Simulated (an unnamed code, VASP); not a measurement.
Two plane-wave programs on GaN

```
Ga N
1.0
     3.15026    0.00000    0.00000
     0.00000    4.45514    0.00000
     0.00000    0.00000   19.15030
Ga N
3 3
Direct
  0.25000 0.12500 0.41775
  0.75000 0.62500 0.50000
  0.25000 0.12500 0.58225
  0.75000 0.87500 0.41775
  0.25000 0.37500 0.50000
  0.75000 0.87500 0.58225
```

Alike in both runs: task relaxation of the atoms; functional LDA; k mesh 8 × 6 × 1; occupations fermi-dirac, width 0.02 eV; no spin polarisation.

```csv
,VASP,unnamed code
version,VASP 6.6.1,unnamed code
potentials or method,"VASP PAW LDA potentials, release 64 (Ga_d, N)","PAW with the unnamed code's default frozen-core files, scalar-relativistic"
plane-wave cutoff (eV),520,420
valence electrons in the cell,54,54
```

```csv
,VASP,unnamed code,unnamed code less VASP
"gap on the k mesh at the Fermi level, each at its own relaxed structure (eV)",1.29,1.30,+0.013
```

LDA's correlation is that of Perdew and Zunger in VASP and of Perdew and Wang (1992) in the unnamed code. The unnamed code's warnings: stress scf threshold loose, xc potential rough in thin density.

How long it took:

|  | VASP | unnamed code |
| --- | --- | --- |
| wall time | not given | 51 s |
| run on | 2 cores (one MPI rank each) | 2 threads |
| processor | Intel Xeon Platinum 8259CL (Skylake/Cascade Lake) | Intel Xeon Platinum 8375C (Ice Lake) |
| launch command | `mpirun -np 2 vasp_std > vasp.out` | `dft run input.yaml --threads 2 --pin off --max-ram 4096MiB --backend cpu --events-out ev --progress --plain --runs-dir out` |

Each run was timed once on a shared host, so it is rough. The unnamed code's time covers its whole relaxation, of 6 steps. The unnamed code was a development build. These times show the scale of the cost.
